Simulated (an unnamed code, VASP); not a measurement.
**Ga3P in VASP and in the unnamed code**

```
Ga P
1.0
     4.15054    0.00000    0.00000
     0.00000    4.15054    0.00000
     0.00000    0.00000    4.11986
Ga P
3 1
Direct
  0.00000 0.50000 0.50000
  0.50000 0.00000 0.50000
  0.50000 0.50000 0.00000
  0.00000 0.00000 0.00000
```

Alike in both runs: functional PBE; k mesh 4 × 4 × 4; occupations gaussian, width 0.1 eV; no spin polarisation.

The unnamed code relaxed the structure, and its values are those at the end. VASP's run is a single point on that final structure, the one shown.

```csv
,VASP,unnamed code
version,VASP 6.6.1,unnamed code
potentials or method,"VASP PAW PBE potentials, release 64 (Ga_d, P)","scalar-relativistic, plane waves, PAW"
plane-wave cutoff (eV),520,420
valence electrons in the cell,44,44
```

|  | VASP | unnamed code | unnamed code less VASP |
| --- | --- | --- | --- |
| gap on the k mesh at the Fermi level (eV) | none | none | - |
| pressure (GPa) | 0.0 | 0.0 | -0.03 |

A gap of «none» marks a metal or a gap that the smearing closes.

The k mesh is coarse, so the values compare programs but aren't converged.

Cost of the runs:

|  | VASP | unnamed code |
| --- | --- | --- |
| wall time | not given | 17 s |
| run on | 1 core | 1 thread |
| processor | Intel Xeon 6975P-C (Granite Rapids) | Intel Xeon Platinum 8259CL (Skylake/Cascade Lake) |
| launch command | `mpirun -np 1 vasp_std > vasp.out` | `dft run input.yaml --threads 1 --pin off --max-ram 2560MiB --backend cpu --events-out ev --progress --plain --runs-dir out` |

Each time is that of a single run on a host shared with other jobs, which can slow it. The unnamed code's time covers its whole relaxation, of 5 steps. The unnamed code was a development build. These times show the scale of the cost.
